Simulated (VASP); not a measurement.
# TiSb2Se2 (I4/mmm) in VASP: single point with PBE

Aim: the single point of TiSb2Se2 with PBE.

All numbers are computed with VASP 6.6.1; they aren't measurements. Logs are shortened: lines on timing, memory, paths and dates and some standing lists are left out, and cuts for length are marked.

**1. The cell of the first run**

It takes space group I4/mmm (No. 139, tetragonal). Conventional cell: a = 3.689 Å, b = 3.689 Å, c = 19.176 Å, α = 90.00°, β = 90.00°, γ = 90.00°. Ti (site symmetry 4/mmm) has 8 Sb at 2.99 Å and 4 Ti at 3.69 Å within 3.9 Å. Sb (site symmetry 4mm) has 5 Sb at 2.90 to 3.69 Å and 4 Ti at 2.99 Å and 4 Se at 3.82 Å within 3.9 Å. Se (site symmetry -4m2) has 4 Se at 2.61 Å within 3.4 Å.

The cell was generated, and may not be a known phase.

**2. Single point, PBE**

INCAR

```
PREC = Accurate ; ENCUT = 520
EDIFF = 1E-6 ; ISMEAR = 0
SIGMA = 0.1 ; LREAL = F
LASPH = T ; NELM = 80
ALGO = Normal ; ISIF = 2
LWAVE = F ; LCHARG = T
GGA = PE ; LELF = T
LVHAR = T ; NBANDS = 25
```

KPOINTS

```
regular mesh
0
Gamma
  14 14 14
```

POSCAR

```
TiSb2Se2
1.0
   -1.8446188062      1.8446188062      9.5882002936
    1.8446188062     -1.8446188062      9.5882002936
    1.8446188062      1.8446188062     -9.5882002936
Ti Sb Se
1 2 2
Direct
    0.0000000000      0.0000000000      0.0000000000
    0.4242947340      0.4242947340      0.0000000000
    0.5757052660      0.5757052660      0.0000000000
    0.7500000000      0.2500000000      0.5000000000
    0.2500000000      0.7500000000      0.5000000000
```

Potentials or basis: VASP PAW PBE potentials, release 64 (Ti_sv, Sb, Se).

Started as:

```sh
cat potpaw_PBE.64/Ti_sv/POTCAR potpaw_PBE.64/Sb/POTCAR potpaw_PBE.64/Se/POTCAR > POTCAR
mpirun -np 1 vasp_std > vasp.out
```

OUTCAR:

```text
PREC = Accurate
   ENCUT = 520
   EDIFF = 1E-6
   ISMEAR = 0
   LREAL = F
   LASPH = T
   NELM = 80
   ISIF = 2
   GGA = PE

 ion  position               nearest neighbor table
   1  0.000  0.000  0.000-   3 2.99   3 2.99   3 2.99   2 2.99   3 2.99   2 2.99   2 2.99   2 2.99

   2  0.424  0.424  0.000-   3 2.90   1 2.99   1 2.99   1 2.99   1 2.99
   3  0.576  0.576  0.000-   2 2.90   1 2.99   1 2.99   1 2.99   1 2.99
   4  0.750  0.250  0.500-   5 2.61   5 2.61   5 2.61   5 2.61
   5  0.250  0.750  0.500-   4 2.61   4 2.61   4 2.61   4 2.61

  LATTYP: Found a body centered tetragonal cell.
 ALAT       =     3.6892376124
 C/A-ratio  =     5.1979304675

  Lattice vectors:

 A1 = (  -1.8446188062,   1.8446188062,   9.5882002936)
 A2 = (   1.8446188062,  -1.8446188062,   9.5882002936)
 A3 = (   1.8446188062,   1.8446188062,  -9.5882002936)

Analysis of symmetry for initial positions (statically):
=====================================================================
 Subroutine PRICEL returns:
 Original cell was already a primitive cell.

 Routine SETGRP: Setting up the symmetry group for a
 body centered tetragonal supercell.

 Subroutine GETGRP returns: Found 16 space group operations
 (whereof 16 operations were pure point group operations)
 out of a pool of 16 trial point group operations.

The static configuration has the point symmetry D_4h.

Analysis of symmetry for dynamics (positions and initial velocities):
=====================================================================
 Subroutine PRICEL returns:
 Original cell was already a primitive cell.

 Routine SETGRP: Setting up the symmetry group for a
 body centered tetragonal supercell.

 Subroutine GETGRP returns: Found 16 space group operations
 (whereof 16 operations were pure point group operations)
 out of a pool of 16 trial point group operations.

The dynamic configuration has the point symmetry D_4h.

 Subroutine INISYM returns: Found 16 space group operations
 (whereof 16 operations are pure point group operations),
 and found     1 'primitive' translations

----------------------------------------------------------------------------------------

                                     Primitive cell

  volume of cell :     130.5000

  direct lattice vectors                    reciprocal lattice vectors
    -1.844618806  1.844618806  9.588200294     0.000000000  0.271058713  0.052147430
     1.844618806 -1.844618806  9.588200294     0.271058713  0.000000000  0.052147430
     1.844618806  1.844618806 -9.588200294     0.271058713  0.271058713  0.000000000

  length of vectors
     9.936741013  9.936741013  9.936741013     0.276029311  0.276029311  0.383334908

  position of ions in fractional coordinates (direct lattice)
     0.000000000  0.000000000  0.000000000
     0.424294734  0.424294734  0.000000000
     0.575705266  0.575705266  0.000000000
     0.750000000  0.250000000  0.500000000
     0.250000000  0.750000000  0.500000000

  ion indices of the primitive-cell ions
   primitive index   ion index
                 1           1
                 2           2
                 3           3
                 4           4
                 5           5

----------------------------------------------------------------------------------------

 KPOINTS: regular mesh

Automatic generation of k-mesh.
 Grid dimensions read from file:
 generate k-points for:   14   14   14

 Generating k-lattice:

  Cartesian coordinates                     Fractional coordinates (reciprocal lattice)
     0.000000000  0.019361337  0.003724816     0.071428571 -0.000000000  0.000000000
     0.019361337  0.000000000  0.003724816    -0.000000000  0.071428571  0.000000000
     0.019361337  0.019361337  0.000000000     0.000000000  0.000000000  0.071428571

  Length of vectors
     0.019716379  0.019716379  0.027381065

  Shift w.r.t. Gamma in fractional coordinates (k-lattice)
     0.000000000  0.000000000  0.000000000

 Subroutine IBZKPT returns following result:
 ===========================================

 Found    244 irreducible k-points:

 Following reciprocal coordinates:
            Coordinates               Weight
  0.000000  0.000000  0.000000      1.000000
  0.071429  0.000000  0.000000      8.000000
  0.142857 -0.000000  0.000000      8.000000
  0.214286  0.000000  0.000000      8.000000
  0.285714 -0.000000  0.000000      8.000000
  0.357143  0.000000  0.000000      8.000000
[... 16 lines left out ...]
  0.214286  0.142857  0.000000     16.000000
  0.285714  0.142857  0.000000     16.000000
 [... further k-points ...]
   k-points           NKPTS =    244   k-points in BZ     NKDIM =    244   number of bands    NBANDS=     25
   number of dos      NEDOS =    301   number of ions     NIONS =      5
   total plane-waves  NPLWV = 512000
   dimension x,y,z NGX =    80 NGY =   80 NGZ =   80
   dimension x,y,z NGXF=   160 NGYF=  160 NGZF=  160
   ions per type =               1   2   2
   NGX,Y,Z   is equivalent  to a cutoff of  13.38, 13.38, 13.38 a.u.
   NGXF,Y,Z  is equivalent  to a cutoff of  26.77, 26.77, 26.77 a.u.
 SYSTEM =  unknown system
   PREC   = accura    normal or accurate (medium, high low for compatibility)
   ISTART =      0    job   : 0-new  1-cont  2-samecut
   ICHARG =      2    charge: 1-file 2-atom 10-const
   ISPIN  =      1    spin polarized calculation?
   LNONCOLLINEAR =      F non collinear calculations
   LSORBIT =      F    spin-orbit coupling
   LASPH  =      T    aspherical Exc in radial PAW
   ENCUT  =  520.0 eV  38.22 Ry    6.18 a.u.  18.48 18.48 18.48*2*pi/ulx,y,z
   NELM   =     80;   NELMIN=  2; NELMDL= -5     # of ELM steps
   EDIFF  = 0.1E-05   stopping-criterion for ELM
   LREAL  =      F    real-space projection
   EDIFFG = 0.1E-04   stopping-criterion for IOM
   NSW    =      0    number of steps for IOM
   IBRION =     -1    ionic relax: 0-MD 1-quasi-New 2-CG
   NFREE  =      0    steps in history (QN), initial steepest desc. (CG)
   ISIF   =      2    stress and relaxation
   ISYM   =      2    0-nonsym 1-usesym 2-fastsym
   POTIM  = 0.5000    time-step for ionic-motion
   TEBEG  =    0.0;   TEEND  =   0.0 temperature during run
   PSTRESS=    0.0 pullay stress
   NELECT =      34.0000    total number of electrons
   NUPDOWN=      -1.0000    fix difference up-down
   EMIN   =  10.00;   EMAX   =-10.00  energy-range for DOS
   EFERMI =   0.00;   METHOD = LEGACY
   ISMEAR =     0;   SIGMA  =   0.10  broadening in eV -4-tet -1-fermi 0-gaus
   EFERMI_NEDOS =   21; number of points for ismear=-14 and -15
   IALGO  =     38    algorithm
   IMIX   =      4    mixing-type and parameters
     AMIX     =   0.40;   BMIX     =  1.00
     AMIX_MAG =   1.60;   BMIX_MAG =  1.00
  volume/ion in A,a.u.               =      26.10       176.13
  Fermi-wavevector in a.u.,A,eV,Ry     =   1.045597  1.975892 14.874885  1.093273
  Thomas-Fermi vector in A             =   2.180399
   LORBIT       =      0    0 simple, 1 ext, 2 COOP (PROOUT), +10 PAW based schemes
   GGA     = PE    functional components
   LHFCALC =     F    Hartree Fock is set to
   AEXX    =    0.0000 exact exchange contribution
   IVDW    =     0    specifies the selected vdW correction
   LEPSILON=     F    determine dielectric tensor
   LRPA    =     F    only Hartree local field effects (RPA)
 non-spin polarized calculation
 Gauss-broadening in eV      SIGMA  =   0.10
  energy-cutoff  :      520.00
  volume of cell :      130.50
 maximum number of plane-waves:      3536
 NGX is ok and might be reduce to    80

 number of electron      34.0000001 magnetization

 Free energy of the ion-electron system (eV)
  ---------------------------------------------------
  ext. energy  EPLUGINS =         0.00000000
  ---------------------------------------------------
  free energy    TOTEN  =       -23.05968303 eV

  energy without entropy =      -23.03514820  energy(sigma->0) =      -23.04741561

 E-fermi :   5.6144     XC(G=0):  -9.5886

 val. band max:        5.6128537470   @ k =  -0.2857  -0.3571   0.2857
 cond. band min:       5.6155818843   @ k =  -0.3571  -0.4286   0.3571
 fundamental gap:      0.0027281373
 Fermi energy:         5.6144421896

 k-point     1 :       0.0000    0.0000    0.0000
  band No.  band energies     occupation
      1     -51.8757      2.00000
      2     -28.2039      2.00000
      3     -28.0924      2.00000
      4     -28.0924      2.00000
      5     -10.2660      2.00000
      6      -5.6716      2.00000
[... 17 lines left out ...]
     24       9.5233      0.00000
     25       9.8989      0.00000

 k-point     2 :       0.0714    0.0000    0.0000
  band No.  band energies     occupation
      1     -51.8757      2.00000
      2     -28.2037      2.00000
      3     -28.0942      2.00000
      4     -28.0922      2.00000
      5     -10.2170      2.00000
      6      -5.6262      2.00000
[... 17 lines left out ...]
     24       9.3404      0.00000
     25       9.4899      0.00000

 k-point     3 :       0.1429   -0.0000    0.0000
  band No.  band energies     occupation
      1     -51.8754      2.00000
      2     -28.2031      2.00000
      3     -28.0992      2.00000
      4     -28.0917      2.00000
      5     -10.0705      2.00000
      6      -5.4936      2.00000
[... 552 lines left out ...]
 k-point    23 :       0.2143    0.1429    0.0000
  band No.  band energies     occupation
      1     -51.8746      2.00000
      2     -28.2016      2.00000
      3     -28.1055      2.00000
      4     -28.0975      2.00000
      5      -9.6392      2.00000
      6      -5.2800      2.00000
[... 17 lines left out ...]
     24       8.8020      0.00000
     25       9.7621      0.00000

 k-point    24 :       0.2857    0.1429    0.0000
  band No.  band energies     occupation
      1     -51.8742      2.00000
      2     -28.2007      2.00000
      3     -28.1134      2.00000
      4     -28.0966      2.00000
      5      -9.3083      2.00000
      6      -5.8761      2.00000
[... 17 lines left out ...]
     24       8.9665      0.00000
     25       9.2413      0.00000

 [... further k-points ...]

------------------------ aborting loop because EDIFF is reached ----------------------------------------

  FORCE on cell =-STRESS in cart. coord.  units (eV):
  Direction    XX          YY          ZZ          XY          YZ          ZX
  --------------------------------------------------------------------------------------
  -------------------------------------------------------------------------------------
  Total        0.0197052      0.0197052      0.0624693      0.0000000     -0.0000000      0.0000000
  in kB        0.2419252      0.2419252      0.7669494      0.0000000     -0.0000000      0.0000000
  external PRESSURE =       0.4169333 kB  Pullay stress =       0.0000000 kB

 VOLUME and BASIS-vectors are now :
 -----------------------------------------------------------------------------
  energy-cutoff  :      520.00
  volume of cell :      130.50
      direct lattice vectors                 reciprocal lattice vectors
    -1.844618806  1.844618806  9.588200294     0.000000000  0.271058713  0.052147430
     1.844618806 -1.844618806  9.588200294     0.271058713  0.000000000  0.052147430
     1.844618806  1.844618806 -9.588200294     0.271058713  0.271058713  0.000000000

 POSITION                                       TOTAL-FORCE (eV/Angst)
 -----------------------------------------------------------------------------------
      0.00000      0.00000      0.00000        -0.000000     -0.000000     -0.000000
      0.00000      0.00000      8.13645         0.000000      0.000000     -0.035632
      0.00000      0.00000     11.03995         0.000000      0.000000      0.035632
     -0.00000      1.84462      4.79410        -0.000000     -0.000000     -0.000000
      1.84462     -0.00000      4.79410        -0.000000     -0.000000     -0.000000
 -----------------------------------------------------------------------------------
    total drift:                                0.000000      0.000000      0.000000

  FREE ENERGIE OF THE ION-ELECTRON SYSTEM (eV)
  ---------------------------------------------------
  free  energy   TOTEN  =       -23.0596830311 eV

  energy  without entropy=      -23.0351481951  energy(sigma->0) =      -23.04741561
```

Wall time 62 min (1 thread of Intel Xeon 6975P-C (Granite Rapids), shared host); peak memory 1.5 GiB.

What came out:

* Free energy: -23.0597 eV
* Pressure: 0.0 GPa
* Largest force: 0.036 eV/Å
* Band gap on the k mesh: zero (bands 17 and 18 overlap by 1.39 eV)

Forces in eV/Å, atoms in the order of the input:
```
Ti   0.000  0.000  0.000
Sb   0.000  0.000 -0.036
Sb   0.000  0.000  0.036
Se   0.000  0.000  0.000
Se   0.000  0.000  0.000
```

Caveat: spin-orbit coupling is left out, which moves the levels of the heavy elements.
